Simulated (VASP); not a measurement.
# GaN (Cm) in VASP: notebook

GaN is run at these levels: PBE; tasks: single point.

Program: VASP 6.6.1. These are calculated values, not measurements. Logs are shortened: lines on timing, memory, paths and dates and some standing lists are left out, and cuts for length are marked.

## 1. The cell of the first run

It takes space group Cm (No. 8, monoclinic). The conventional cell has a = 5.571 Å, b = 3.216 Å, c = 3.216 Å, α = 90.00°, β = 125.26°, γ = 90.00°. Within 2.4 Å of Ga (site symmetry m) lie 3 N at 1.81 to 1.96 Å. N (site symmetry m) has 3 Ga at 1.81 to 1.96 Å within 2.4 Å.

## 2. Single point, PBE (atom 2 (N) moved by (-0.450, -0.450) A along [1 1 0] and z)

INCAR reads:

```
ALGO     = Normal         # electronic algorithm
EDIFF    = 1E-6           # SCF threshold, eV
ENCUT    = 520            # plane-wave cutoff, eV
GGA      = PE             # functional
ISIF     = 2              # what is computed and relaxed
ISMEAR   = 0              # smearing method
LASPH    = T              # aspherical terms in the spheres
LCHARG   = T              # write CHGCAR
LELF     = T              # ELF
LREAL    = F              # projectors in reciprocal space
LVHAR    = T            
LWAVE    = F              # write WAVECAR
NBANDS   = 16             # bands
NELM     = 60             # most SCF steps
PREC     = Accurate       # precision mode
SIGMA    = 0.05           # smearing width, eV
```

KPOINTS reads:

```
k-points
0
Gamma
  10 10 10
```

POSCAR reads:

```
GaN
1.0
    0.0000000000      2.2742384928      2.2742384928
    2.2742384928      0.0000000000      2.2742384928
    2.2742384928      2.2742384928      0.0000000000
Ga N
1 1
Direct
    0.0000000000      0.0000000000      0.0000000000
    0.6510657850      0.6510657850      0.7090201064
```

Potentials or basis: VASP PAW PBE potentials, release 64 (Ga_d, N).

The run is started by

```console
> cat potpaw_PBE.64/Ga_d/POTCAR potpaw_PBE.64/N/POTCAR > POTCAR
> mpirun -np 1 vasp_std > vasp.out
```

OUTCAR:

```text
EDIFF = 1E-6
   ENCUT = 520
   GGA = PE
   ISIF = 2
   ISMEAR = 0
   LASPH = T
   LREAL = F
   NELM = 60
   PREC = Accurate

 ion  position               nearest neighbor table
   1  0.000  0.000  0.000-   2 1.81   2 1.81   2 1.96
   2  0.651  0.651  0.709-   1 1.81   1 1.81   1 1.96

  LATTYP: Found a face centered cubic cell.
 ALAT       =     4.5484769856

  Lattice vectors:

 A1 = (   0.0000000000,   2.2742384928,   2.2742384928)
 A2 = (   2.2742384928,   0.0000000000,   2.2742384928)
 A3 = (   2.2742384928,   2.2742384928,   0.0000000000)

Analysis of symmetry for initial positions (statically):
=====================================================================
 Subroutine PRICEL returns:
 Original cell was already a primitive cell.

 Routine SETGRP: Setting up the symmetry group for a
 face centered cubic supercell.

 Subroutine GETGRP returns: Found  2 space group operations
 (whereof  2 operations were pure point group operations)
 out of a pool of 48 trial point group operations.

The static configuration has the point symmetry C_1h.

Analysis of symmetry for dynamics (positions and initial velocities):
=====================================================================
 Subroutine PRICEL returns:
 Original cell was already a primitive cell.

 Routine SETGRP: Setting up the symmetry group for a
 face centered cubic supercell.

 Subroutine GETGRP returns: Found  2 space group operations
 (whereof  2 operations were pure point group operations)
 out of a pool of 48 trial point group operations.

The dynamic configuration has the point symmetry C_1h.

 Subroutine INISYM returns: Found  2 space group operations
 (whereof  2 operations are pure point group operations),
 and found     1 'primitive' translations

----------------------------------------------------------------------------------------

                                     Primitive cell

  volume of cell :      23.5255

  direct lattice vectors                    reciprocal lattice vectors
     0.000000000  2.274238493  2.274238493    -0.219853811  0.219853811  0.219853811
     2.274238493  0.000000000  2.274238493     0.219853811 -0.219853811  0.219853811
     2.274238493  2.274238493  0.000000000     0.219853811  0.219853811 -0.219853811

  length of vectors
     3.216258921  3.216258921  3.216258921     0.380797971  0.380797971  0.380797971

  position of ions in fractional coordinates (direct lattice)
     0.000000000  0.000000000  0.000000000
     0.651065785  0.651065785  0.709020106

  ion indices of the primitive-cell ions
   primitive index   ion index
                 1           1
                 2           2

----------------------------------------------------------------------------------------

 KPOINTS: k-points

Automatic generation of k-mesh.
 Grid dimensions read from file:
 generate k-points for:   10   10   10

 Generating k-lattice:

  Cartesian coordinates                     Fractional coordinates (reciprocal lattice)
    -0.021985381  0.021985381  0.021985381     0.100000000  0.000000000  0.000000000
     0.021985381 -0.021985381  0.021985381     0.000000000  0.100000000  0.000000000
     0.021985381  0.021985381 -0.021985381     0.000000000  0.000000000  0.100000000

  Length of vectors
     0.038079797  0.038079797  0.038079797

  Shift w.r.t. Gamma in fractional coordinates (k-lattice)
     0.000000000  0.000000000  0.000000000

 Subroutine IBZKPT returns following result:
 ===========================================

 Found    282 irreducible k-points:

 Following reciprocal coordinates:
            Coordinates               Weight
  0.000000  0.000000  0.000000      1.000000
  0.100000  0.000000  0.000000      4.000000
  0.000000  0.000000  0.100000      2.000000
  0.100000  0.100000  0.100000      2.000000
  0.200000  0.000000  0.000000      4.000000
  0.000000  0.000000  0.200000      2.000000
[... 16 lines left out ...]
  0.200000  0.100000  0.200000      4.000000
  0.100000 -0.100000 -0.100000      4.000000
 [... further k-points ...]
   k-points           NKPTS =    282   k-points in BZ     NKDIM =    282   number of bands    NBANDS=     16
   number of dos      NEDOS =    301   number of ions     NIONS =      2
   total plane-waves  NPLWV =  13824
   dimension x,y,z NGX =    24 NGY =   24 NGZ =   24
   dimension x,y,z NGXF=    48 NGYF=   48 NGZF=   48
   ions per type =               1   1
   NGX,Y,Z   is equivalent  to a cutoff of  12.41, 12.41, 12.41 a.u.
   NGXF,Y,Z  is equivalent  to a cutoff of  24.81, 24.81, 24.81 a.u.
 SYSTEM =  unknown system
   PREC   = accura    normal or accurate (medium, high low for compatibility)
   ISTART =      0    job   : 0-new  1-cont  2-samecut
   ICHARG =      2    charge: 1-file 2-atom 10-const
   ISPIN  =      1    spin polarized calculation?
   LNONCOLLINEAR =      F non collinear calculations
   LSORBIT =      F    spin-orbit coupling
   LASPH  =      T    aspherical Exc in radial PAW
   ENCUT  =  520.0 eV  38.22 Ry    6.18 a.u.   5.98  5.98  5.98*2*pi/ulx,y,z
   NELM   =     60;   NELMIN=  2; NELMDL= -5     # of ELM steps
   EDIFF  = 0.1E-05   stopping-criterion for ELM
   LREAL  =      F    real-space projection
   EDIFFG = 0.1E-04   stopping-criterion for IOM
   NSW    =      0    number of steps for IOM
   IBRION =     -1    ionic relax: 0-MD 1-quasi-New 2-CG
   NFREE  =      0    steps in history (QN), initial steepest desc. (CG)
   ISIF   =      2    stress and relaxation
   ISYM   =      2    0-nonsym 1-usesym 2-fastsym
   POTIM  = 0.5000    time-step for ionic-motion
   TEBEG  =    0.0;   TEEND  =   0.0 temperature during run
   PSTRESS=    0.0 pullay stress
   NELECT =      18.0000    total number of electrons
   NUPDOWN=      -1.0000    fix difference up-down
   EMIN   =  10.00;   EMAX   =-10.00  energy-range for DOS
   EFERMI =   0.00;   METHOD = LEGACY
   ISMEAR =     0;   SIGMA  =   0.05  broadening in eV -4-tet -1-fermi 0-gaus
   EFERMI_NEDOS =   21; number of points for ismear=-14 and -15
   IALGO  =     38    algorithm
   IMIX   =      4    mixing-type and parameters
     AMIX     =   0.40;   BMIX     =  1.00
     AMIX_MAG =   1.60;   BMIX_MAG =  1.00
  volume/ion in A,a.u.               =      11.76        79.38
  Fermi-wavevector in a.u.,A,eV,Ry     =   1.497337  2.829557 30.504523  2.242019
  Thomas-Fermi vector in A             =   2.609238
   LORBIT       =      0    0 simple, 1 ext, 2 COOP (PROOUT), +10 PAW based schemes
   GGA     = PE    functional components
   LHFCALC =     F    Hartree Fock is set to
   AEXX    =    0.0000 exact exchange contribution
   IVDW    =     0    specifies the selected vdW correction
   LEPSILON=     F    determine dielectric tensor
   LRPA    =     F    only Hartree local field effects (RPA)
 non-spin polarized calculation
 Gauss-broadening in eV      SIGMA  =   0.05
  energy-cutoff  :      520.00
  volume of cell :       23.53
 maximum number of plane-waves:       644
   NGX = 11   NGY = 11   NGZ = 11

 number of electron      17.9999986 magnetization

 Free energy of the ion-electron system (eV)
  ---------------------------------------------------
  ext. energy  EPLUGINS =         0.00000000
  ---------------------------------------------------
  free energy    TOTEN  =       -11.31371930 eV

  energy without entropy =      -11.31371930  energy(sigma->0) =      -11.31371930

 E-fermi :   5.6578     XC(G=0): -11.5477

 val. band max:        5.3566735202   @ k =  -0.1000   0.1000   0.0000
 cond. band min:       6.5304480016   @ k =   0.0000   0.0000   0.0000
 fundamental gap:      1.1737744814
 Fermi energy:         5.6578105040

 k-point     1 :       0.0000    0.0000    0.0000
  band No.  band energies     occupation
      1     -11.1600      2.00000
      2      -8.7526      2.00000
      3      -8.6934      2.00000
      4      -8.4997      2.00000
      5      -8.4730      2.00000
      6      -8.2924      2.00000
[... 8 lines left out ...]
     15      23.0334      0.00000
     16      23.6832      0.00000

 k-point     2 :       0.1000    0.0000    0.0000
  band No.  band energies     occupation
      1     -11.0450      2.00000
      2      -8.7551      2.00000
      3      -8.6716      2.00000
      4      -8.5036      2.00000
      5      -8.4781      2.00000
      6      -8.2428      2.00000
[... 8 lines left out ...]
     15      21.9839      0.00000
     16      22.4454      0.00000

 k-point     3 :       0.0000    0.0000    0.1000
  band No.  band energies     occupation
      1     -11.0637      2.00000
      2      -8.7291      2.00000
      3      -8.6915      2.00000
      4      -8.5014      2.00000
      5      -8.4773      2.00000
      6      -8.2384      2.00000
[... 8 lines left out ...]
     15      22.0715      0.00000
     16      22.4773      0.00000

 k-point     4 :       0.1000    0.1000    0.1000
  band No.  band energies     occupation
      1     -11.0870      2.00000
      2      -8.7517      2.00000
      3      -8.6921      2.00000
      4      -8.4961      2.00000
      5      -8.4682      2.00000
      6      -8.2338      2.00000
[... 8 lines left out ...]
     15      22.5862      0.00000
     16      22.6313      0.00000

 k-point     5 :       0.2000    0.0000    0.0000
  band No.  band energies     occupation
      1     -10.7424      2.00000
      2      -8.7539      2.00000
      3      -8.6130      2.00000
      4      -8.5124      2.00000
      5      -8.4902      2.00000
      6      -8.0781      2.00000
[... 8 lines left out ...]
     15      20.5513      0.00000
     16      22.0539      0.00000

 k-point     6 :       0.0000    0.0000    0.2000
  band No.  band energies     occupation
      1     -10.8183      2.00000
      2      -8.6801      2.00000
      3      -8.6672      2.00000
      4      -8.5064      2.00000
      5      -8.4882      2.00000
      6      -8.0503      2.00000
[... 8 lines left out ...]
     15      20.6426      0.00000
     16      22.1815      0.00000
[... 267 lines left out ...]
 k-point    21 :       0.1000    0.0000    0.2000
  band No.  band energies     occupation
      1     -10.8307      2.00000
      2      -8.7381      2.00000
      3      -8.6437      2.00000
      4      -8.5119      2.00000
      5      -8.4781      2.00000
      6      -8.0747      2.00000
[... 8 lines left out ...]
     15      22.3735      0.00000
     16      23.6768      0.00000

 k-point    22 :       0.1000    0.1000   -0.1000
  band No.  band energies     occupation
      1     -10.8379      2.00000
      2      -8.6663      2.00000
      3      -8.6632      2.00000
      4      -8.5279      2.00000
      5      -8.4709      2.00000
      6      -8.0826      2.00000
[... 8 lines left out ...]
     15      22.0401      0.00000
     16      22.6500      0.00000

 k-point    23 :       0.2000    0.1000    0.2000
  band No.  band energies     occupation
      1     -10.8738      2.00000
      2      -8.7554      2.00000
      3      -8.6721      2.00000
      4      -8.4988      2.00000
      5      -8.4651      2.00000
      6      -8.0683      2.00000
[... 8 lines left out ...]
     15      22.3890      0.00000
     16      24.1938      0.00000

 k-point    24 :       0.1000   -0.1000   -0.1000
  band No.  band energies     occupation
      1     -10.7600      2.00000
      2      -8.7537      2.00000
      3      -8.6135      2.00000
      4      -8.5161      2.00000
      5      -8.4858      2.00000
      6      -8.1055      2.00000
[... 8 lines left out ...]
     15      22.1874      0.00000
     16      22.5389      0.00000

 [... further k-points ...]

------------------------ aborting loop because EDIFF is reached ----------------------------------------

  FORCE on cell =-STRESS in cart. coord.  units (eV):
  Direction    XX          YY          ZZ          XY          YZ          ZX
  --------------------------------------------------------------------------------------
  -------------------------------------------------------------------------------------
  Total        2.1768241      2.1768241      0.3506038     -1.2122236      0.2663990      0.2663985
  in kB      148.2504117    148.2504117     23.8775161    -82.5572686     18.1428342     18.1427979
  external PRESSURE =     106.7927798 kB  Pullay stress =       0.0000000 kB

 VOLUME and BASIS-vectors are now :
 -----------------------------------------------------------------------------
  energy-cutoff  :      520.00
  volume of cell :       23.53
      direct lattice vectors                 reciprocal lattice vectors
     0.000000000  2.274238493  2.274238493    -0.219853811  0.219853811  0.219853811
     2.274238493  0.000000000  2.274238493     0.219853811 -0.219853811  0.219853811
     2.274238493  2.274238493  0.000000000     0.219853811  0.219853811 -0.219853811

 POSITION                                       TOTAL-FORCE (eV/Angst)
 -----------------------------------------------------------------------------------
      0.00000      0.00000      0.00000         0.201248      0.201248     -2.072445
      3.09316      3.09316      2.96136        -0.201248     -0.201248      2.072445
 -----------------------------------------------------------------------------------
    total drift:                                0.000044      0.000044      0.000168

  FREE ENERGIE OF THE ION-ELECTRON SYSTEM (eV)
  ---------------------------------------------------
  free  energy   TOTEN  =       -11.3137192970 eV

  energy  without entropy=      -11.3137192970  energy(sigma->0) =      -11.31371930
```

It took 2 min on 1 thread of Intel Xeon 8259CL, shared host; peak memory 0.22 GiB.

What came out:

| Property | Result |
| --- | --- |
| Free energy | -11.3137 eV |
| Pressure | 10.7 GPa |
| Largest force | 2.092 eV/Å |
| Band gap on the k mesh | 1.17 eV (least direct gap 1.23 eV) |

Forces on the atoms (eV/Å):
```
Ga   0.201  0.201 -2.072
N   -0.201 -0.201  2.072
```

Stress tensor (GPa, compression positive):
```
14.83 -8.26  1.81
-8.26 14.83  1.81
 1.81  1.81  2.39
```

Caveat: the cell differs from its parent crystal (atom 2 (N) moved by (-0.450, -0.450) A along [1 1 0] and z); the cell stands under pressure; forces of over 1 eV/Å act on the atoms, so gaps and moduli don't describe the material at rest.

[end of part 1 of 2]
